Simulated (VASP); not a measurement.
# La (P-1) in VASP: single point with PBEsol

Aim: the single point of La with PBEsol.

Program: VASP 6.6.1. These are calculated values, not measurements. Logs are shortened: lines on timing, memory, paths and dates and some standing lists are left out, and cuts for length are marked.

**1. The cell of the first run**

The typed cell holds 2 atoms: a = 3.750 Å, b = 3.750 Å, c = 6.070 Å, α = 90.00°, β = 90.00°, γ = 120.00°.

**2. Single point, PBEsol (atoms moved at random)**

INCAR reads:

```
SYSTEM = La
ALGO     = All            ! electronic algorithm
EDIFF    = 1E-6           ! SCF threshold, eV
ENCUT    = 500            ! plane-wave cutoff, eV
GGA      = PS             ! functional
GGA_COMPAT= .False.      
ISEARCH  = 1            
ISIF     = 2              ! what is computed and relaxed
ISMEAR   = -1             ! smearing method
KPAR     = 4            
LASPH    = .True.         ! aspherical terms in the spheres
LCHARG   = .True.         ! write CHGCAR
LMAXMIX  = 6              ! l up to which the mixer works
LREAL    = .False.        ! projectors in reciprocal space
LVHAR    = .True.       
LWAVE    = .False.        ! write WAVECAR
NBANDS   = 18             ! bands
NELM     = 300            ! most SCF steps
PREC     = Accurate       ! precision mode
SIGMA    = 0.05           ! smearing width, eV
```

KPOINTS reads:

```
k-points
0
Gamma
  8 8 5
  0 0 0
```

POSCAR reads:

```
La
1.0
    3.7500000000      0.0000000000      0.0000000000
   -1.8750000000      3.2475952642      0.0000000000
    0.0000000000      0.0000000000      6.0700000000
La
2
Direct
    0.6607810000      0.3122920000      0.7432630000
    0.3326420000      0.6590090000      0.2516110000
```

Potentials or basis: VASP PAW PBE potentials, release 64 (La).

The run is started by

```
> cat potpaw_PBE.64/La/POTCAR > POTCAR
> mpirun -np 4 vasp_std > vasp.out
```

OUTCAR:

```text
SYSTEM = La
   EDIFF = 1E-6
   ENCUT = 500
   GGA = PS
   ISIF = 2
   ISMEAR = -1
   LASPH = .True.
   LREAL = .False.
   NELM = 300
   PREC = Accurate

 ion  position               nearest neighbor table
   1  0.661  0.312  0.743-   2 3.66
   2  0.333  0.659  0.252-   1 3.66

  LATTYP: Found a hexagonal cell.
 ALAT       =     3.7500000000
 C/A-ratio  =     1.6186666667

  Lattice vectors:

 A1 = (   3.7500000000,   0.0000000000,   0.0000000000)
 A2 = (  -1.8750000000,   3.2475952642,   0.0000000000)
 A3 = (   0.0000000000,   0.0000000000,   6.0700000000)

Analysis of symmetry for initial positions (statically):
=====================================================================
 Subroutine PRICEL returns:
 Original cell was already a primitive cell.

 Routine SETGRP: Setting up the symmetry group for a
 hexagonal supercell.

 Subroutine GETGRP returns: Found  2 space group operations
 (whereof  1 operations were pure point group operations)
 out of a pool of 24 trial point group operations.

The static configuration has the point symmetry C_1 .
 The point group associated with its full space group is S_2 .

Analysis of symmetry for dynamics (positions and initial velocities):
=====================================================================
 Subroutine PRICEL returns:
 Original cell was already a primitive cell.

 Routine SETGRP: Setting up the symmetry group for a
 hexagonal supercell.

 Subroutine GETGRP returns: Found  2 space group operations
 (whereof  1 operations were pure point group operations)
 out of a pool of 24 trial point group operations.

The dynamic configuration has the point symmetry C_1 .
 The point group associated with its full space group is S_2 .

 Subroutine INISYM returns: Found  2 space group operations
 (whereof  1 operations are pure point group operations),
 and found     1 'primitive' translations

----------------------------------------------------------------------------------------

                                     Primitive cell

  volume of cell :      73.9234

  direct lattice vectors                    reciprocal lattice vectors
     3.750000000  0.000000000  0.000000000     0.266666667  0.153960072  0.000000000
    -1.875000000  3.247595264  0.000000000     0.000000000  0.307920144  0.000000000
     0.000000000  0.000000000  6.070000000     0.000000000  0.000000000  0.164744646

  length of vectors
     3.750000000  3.750000000  6.070000000     0.307920144  0.307920144  0.164744646

  position of ions in fractional coordinates (direct lattice)
     0.660781000  0.312292000  0.743263000
     0.332642000  0.659009000  0.251611000

  ion indices of the primitive-cell ions
   primitive index   ion index
                 1           1
                 2           2

----------------------------------------------------------------------------------------

 KPOINTS: k-points

Automatic generation of k-mesh.
 Grid dimensions read from file:
 generate k-points for:    8    8    5

 Generating k-lattice:

  Cartesian coordinates                     Fractional coordinates (reciprocal lattice)
     0.033333333  0.019245009  0.000000000     0.125000000  0.000000000  0.000000000
     0.000000000  0.038490018  0.000000000     0.000000000  0.125000000  0.000000000
     0.000000000  0.000000000  0.032948929     0.000000000  0.000000000  0.200000000

  Length of vectors
     0.038490018  0.038490018  0.032948929

  Shift w.r.t. Gamma in fractional coordinates (k-lattice)
     0.000000000  0.000000000  0.000000000

 Subroutine IBZKPT returns following result:
 ===========================================

 Found    162 irreducible k-points:

 Following reciprocal coordinates:
            Coordinates               Weight
  0.000000  0.000000  0.000000      1.000000
  0.125000  0.000000  0.000000      2.000000
  0.000000  0.125000  0.000000      2.000000
 -0.125000  0.125000  0.000000      2.000000
  0.250000  0.000000  0.000000      2.000000
  0.000000  0.250000  0.000000      2.000000
[... 16 lines left out ...]
  0.375000  0.125000  0.000000      2.000000
 -0.125000  0.500000  0.000000      2.000000
 [... further k-points ...]
   k-points           NKPTS =    162   k-points in BZ     NKDIM =    162   number of bands    NBANDS=     18
   number of dos      NEDOS =    301   number of ions     NIONS =      2
   total plane-waves  NPLWV =  37632
   dimension x,y,z NGX =    28 NGY =   28 NGZ =   48
   dimension x,y,z NGXF=    56 NGYF=   56 NGZF=   96
   ions per type =               2
   NGX,Y,Z   is equivalent  to a cutoff of  12.41, 12.41, 13.15 a.u.
   NGXF,Y,Z  is equivalent  to a cutoff of  24.83, 24.83, 26.29 a.u.
 SYSTEM =  La
   PREC   = accura    normal or accurate (medium, high low for compatibility)
   ISTART =      0    job   : 0-new  1-cont  2-samecut
   ICHARG =      2    charge: 1-file 2-atom 10-const
   ISPIN  =      1    spin polarized calculation?
   LNONCOLLINEAR =      F non collinear calculations
   LSORBIT =      F    spin-orbit coupling
   LASPH  =      T    aspherical Exc in radial PAW
   ENCUT  =  500.0 eV  36.75 Ry    6.06 a.u.   6.84  6.84 11.07*2*pi/ulx,y,z
   NELM   =    300;   NELMIN=  2; NELMDL= -5     # of ELM steps
   EDIFF  = 0.1E-05   stopping-criterion for ELM
   LREAL  =      F    real-space projection
   EDIFFG = 0.1E-04   stopping-criterion for IOM
   NSW    =      0    number of steps for IOM
   IBRION =     -1    ionic relax: 0-MD 1-quasi-New 2-CG
   NFREE  =      0    steps in history (QN), initial steepest desc. (CG)
   ISIF   =      2    stress and relaxation
   ISYM   =      2    0-nonsym 1-usesym 2-fastsym
   POTIM  = 0.5000    time-step for ionic-motion
   TEBEG  =    0.0;   TEEND  =   0.0 temperature during run
   PSTRESS=    0.0 pullay stress
   NELECT =      22.0000    total number of electrons
   NUPDOWN=      -1.0000    fix difference up-down
   EMIN   =  10.00;   EMAX   =-10.00  energy-range for DOS
   EFERMI =   0.00;   METHOD = LEGACY
   ISMEAR =    -1;   SIGMA  =   0.05  broadening in eV -4-tet -1-fermi 0-gaus
   EFERMI_NEDOS =   21; number of points for ismear=-14 and -15
   IALGO  =     58    algorithm
   IMIX   =      4    mixing-type and parameters
     AMIX     =   0.40;   BMIX     =  1.00
     AMIX_MAG =   1.60;   BMIX_MAG =  1.00
  volume/ion in A,a.u.               =      36.96       249.43
  Fermi-wavevector in a.u.,A,eV,Ry     =   1.093004  2.065478 16.254307  1.194658
  Thomas-Fermi vector in A             =   2.229281
   LORBIT       =      0    0 simple, 1 ext, 2 COOP (PROOUT), +10 PAW based schemes
   GGA     = PS    functional components
   LHFCALC =     F    Hartree Fock is set to
   AEXX    =    0.0000 exact exchange contribution
   IVDW    =     0    specifies the selected vdW correction
   LEPSILON=     F    determine dielectric tensor
   LRPA    =     F    only Hartree local field effects (RPA)
 non-spin polarized calculation
  energy-cutoff  :      500.00
  volume of cell :       73.92
 maximum number of plane-waves:      1898
   NGX = 13   NGY = 13   NGZ = 23

 number of electron      21.9999999 magnetization

 Free energy of the ion-electron system (eV)
  ---------------------------------------------------
  ext. energy  EPLUGINS =         0.00000000
  ---------------------------------------------------
  free energy    TOTEN  =       -10.59570483 eV

  energy without entropy =      -10.55975526  energy(sigma->0) =      -10.57773004

 E-fermi :   7.7604     XC(G=0):  -9.7033

 val. band max:        7.7581955958   @ k =  -0.2500   0.2500   0.0000
 cond. band min:       7.7672097271   @ k =  -0.1250   0.2500   0.2000
 fundamental gap:      0.0090141313
 Fermi energy:         7.7604280550

 k-point     1 :       0.0000    0.0000    0.0000
  band No.  band energies     occupation
      1     -25.0674      2.00000
      2     -24.8584      2.00000
      3      -9.4177      2.00000
      4      -8.1946      2.00000
      5      -8.1777      2.00000
      6      -8.0015      2.00000
[... 10 lines left out ...]
     17       9.5003      0.00000
     18       9.5956      0.00000

 k-point     2 :       0.1250    0.0000    0.0000
  band No.  band energies     occupation
      1     -25.0423      2.00000
      2     -24.8465      2.00000
      3      -9.3520      2.00000
      4      -8.3549      2.00000
      5      -8.2409      2.00000
      6      -8.1701      2.00000
[... 10 lines left out ...]
     17       9.4931      0.00000
     18       9.5682      0.00000

 k-point     3 :       0.0000    0.1250    0.0000
  band No.  band energies     occupation
      1     -25.0419      2.00000
      2     -24.8469      2.00000
      3      -9.3502      2.00000
      4      -8.3636      2.00000
      5      -8.2319      2.00000
      6      -8.1638      2.00000
[... 10 lines left out ...]
     17       9.4870      0.00000
     18       9.6472      0.00000

 k-point     4 :      -0.1250    0.1250    0.0000
  band No.  band energies     occupation
      1     -25.0423      2.00000
      2     -24.8465      2.00000
      3      -9.3523      2.00000
      4      -8.3532      2.00000
      5      -8.2427      2.00000
      6      -8.1710      2.00000
[... 10 lines left out ...]
     17       9.4451      0.00000
     18       9.6878      0.00000

 k-point     5 :       0.2500    0.0000    0.0000
  band No.  band energies     occupation
      1     -24.9783      2.00000
      2     -24.8202      2.00000
      3      -9.1742      2.00000
      4      -8.7529      2.00000
      5      -8.5509      2.00000
      6      -8.3575      2.00000
[... 10 lines left out ...]
     17       9.6136      0.00000
     18       9.6624      0.00000

 k-point     6 :       0.0000    0.2500    0.0000
  band No.  band energies     occupation
      1     -24.9767      2.00000
      2     -24.8217      2.00000
      3      -9.1659      2.00000
      4      -8.7554      2.00000
      5      -8.5521      2.00000
      6      -8.3512      2.00000
[... 10 lines left out ...]
     17       9.6189      0.00000
     18       9.6894      0.00000

 k-point     7 :      -0.2500    0.2500    0.0000
  band No.  band energies     occupation
      1     -24.9785      2.00000
      2     -24.8200      2.00000
      3      -9.1756      2.00000
      4      -8.7525      2.00000
      5      -8.5506      2.00000
      6      -8.3587      2.00000
[... 10 lines left out ...]
     17       9.5967      0.00000
     18       9.6375      0.00000

 k-point     8 :       0.3750   -0.0000    0.0000
  band No.  band energies     occupation
      1     -24.9062      2.00000
      2     -24.8006      2.00000
      3      -9.1312      2.00000
      4      -8.9586      2.00000
      5      -8.8796      2.00000
      6      -8.4652      2.00000
[... 10 lines left out ...]
     17       9.6113      0.00000
     18       9.6818      0.00000
[... 229 lines left out ...]
     17       9.6623      0.00000
     18       9.6809      0.00000

 k-point    20 :      -0.2500    0.3750    0.0000
  band No.  band energies     occupation
      1     -24.9282      2.00000
      2     -24.8056      2.00000
      3      -9.0225      2.00000
      4      -8.9395      2.00000
      5      -8.7995      2.00000
      6      -8.4480      2.00000
[... 10 lines left out ...]
     17       9.6730      0.00000
     18       9.7060      0.00000

 k-point    21 :       0.1250    0.2500    0.0000
  band No.  band energies     occupation
      1     -24.9263      2.00000
      2     -24.8075      2.00000
      3      -9.0129      2.00000
      4      -8.9371      2.00000
      5      -8.8034      2.00000
      6      -8.4447      2.00000
[... 10 lines left out ...]
     17       9.6726      0.00000
     18       9.7197      0.00000

 k-point    22 :       0.3750   -0.1250    0.0000
  band No.  band energies     occupation
      1     -24.9294      2.00000
      2     -24.8045      2.00000
      3      -9.0285      2.00000
      4      -8.9390      2.00000
      5      -8.7981      2.00000
      6      -8.4511      2.00000
[... 10 lines left out ...]
     17       9.6618      0.00000
     18       9.7072      0.00000

 k-point    23 :       0.3750    0.1250    0.0000
  band No.  band energies     occupation
      1     -24.8701      2.00000
      2     -24.7984      2.00000
      3      -9.1994      2.00000
      4      -8.9757      2.00000
      5      -8.7964      2.00000
      6      -8.5845      2.00000
[... 10 lines left out ...]
     17       9.6598      0.00000
     18       9.7204      0.00000

 k-point    24 :      -0.1250    0.5000    0.0000
  band No.  band energies     occupation
      1     -24.8650      2.00000
      2     -24.8034      2.00000
      3      -9.1957      2.00000
      4      -8.9825      2.00000
      5      -8.7671      2.00000
      6      -8.5813      2.00000
[... 10 lines left out ...]
     17       9.6404      0.00000
     18       9.6579      0.00000

 [... further k-points ...]

------------------------ aborting loop because EDIFF is reached ----------------------------------------

  FORCE on cell =-STRESS in cart. coord.  units (eV):
  Direction    XX          YY          ZZ          XY          YZ          ZX
  --------------------------------------------------------------------------------------
  -------------------------------------------------------------------------------------
  Total       -0.6483109     -0.5903603     -0.7350120      0.0036334      0.0093870     -0.0011598
  in kB      -14.0511560    -12.7951635    -15.9302700      0.0787484      0.2034490     -0.0251370
  external PRESSURE =     -14.2588632 kB  Pullay stress =       0.0000000 kB

 VOLUME and BASIS-vectors are now :
 -----------------------------------------------------------------------------
  energy-cutoff  :      500.00
  volume of cell :       73.92
      direct lattice vectors                 reciprocal lattice vectors
     3.750000000  0.000000000  0.000000000     0.266666667  0.153960072  0.000000000
    -1.875000000  3.247595264  0.000000000     0.000000000  0.307920144  0.000000000
     0.000000000  0.000000000  6.070000000     0.000000000  0.000000000  0.164744646

 POSITION                                       TOTAL-FORCE (eV/Angst)
 -----------------------------------------------------------------------------------
      1.89238      1.01420      4.51161        -0.000755     -0.000292      0.063803
      0.01177      2.14019      1.52728         0.000755      0.000292     -0.063803
 -----------------------------------------------------------------------------------
    total drift:                                0.000002     -0.000000     -0.000005

  FREE ENERGIE OF THE ION-ELECTRON SYSTEM (eV)
  ---------------------------------------------------
  free  energy   TOTEN  =       -10.5957048258 eV

  energy  without entropy=      -10.5597575048  energy(sigma->0) =      -10.57773117
```

Wall time 73 s (4 MPI ranks of Intel Xeon 6975P-C (Granite Rapids), shared host); peak memory 0.5 GiB.

What came out:

```yaml
Free_energy: -10.5957 eV
Pressure: -1.4 GPa
Largest_force: 0.064 eV/Å
Band_gap_on_the_k_mesh: zero (bands 11 and 12 overlap by 1.31 eV)
```

Forces in eV/Å, atoms in the order of the input:
```
La  -0.001  0.000  0.064
La   0.001  0.000 -0.064
```

Caveat: the cell differs from its parent crystal (atoms moved at random); the PAW data sets were made with another functional, which shifts forces and pressure a little; spin-orbit coupling is left out, which moves the levels of the heavy elements.
